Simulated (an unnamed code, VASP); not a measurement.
**Ge: VASP beside the unnamed code**

```
Ge
1.0
     4.05816    0.00000    0.00000
    -2.02908    3.51447    0.00000
     0.00000    0.00000    6.69253
Ge
4
Direct
  0.66667 0.33333 0.10201
  0.33333 0.66667 0.52357
  0.66667 0.33333 0.47643
  0.33333 0.66667 0.89799
```

Change from the starting cell: mode 6 (206.9 1/cm) frozen in, largest displacement +0.263 Å.

Alike in both runs: task single point; functional PBE; k mesh 12 × 12 × 8; occupations gaussian, width 0.15 eV; no spin polarisation.

|  | VASP | unnamed code |
| --- | --- | --- |
| version | VASP 6.6.1 | unnamed code |
| potentials or method | VASP PAW PBE potentials, release 64 (Ge_d) | scalar-relativistic, plane waves, PAW |
| plane-wave cutoff (eV) | 500 | 420 |
| valence electrons in the cell | 56 | 56 |

|  | VASP | unnamed code | unnamed code less VASP |
| --- | --- | --- | --- |
| gap on the k mesh at the Fermi level (eV) | none | none | - |
| pressure (GPa) | 1.6 | 1.7 | +0.13 |
| traceless stress, the component that is largest in VASP (GPa) | -3.08 | -3.10 | -0.023 |
| rms of the force components (eV/Å) | 1.107 | 1.107 | -0.0002 |

Atom by atom the forces differ by 0.001 eV/Å (rms over components). A gap of «none» marks a metal or a gap that the smearing closes.

Cost of the runs:

|  | VASP | unnamed code |
| --- | --- | --- |
| wall time | not given | 26 s |
| run on | 1 core | 2 threads |
| processor | virtual AMD Turin | Intel Xeon at 2.5 GHz (Skylake/Cascade Lake) |
| launch command | `mpirun -np 1 vasp_std > vasp.out` | `dft run input.yaml --threads 2 --pin off --max-ram 5120MiB --backend cpu --events-out ev --progress --plain --runs-dir out` |

Each time is that of a single run on a shared host, so it is rough. A run may also have computed things that aren't shown. The unnamed code was a development build. These times show the scale of the cost.
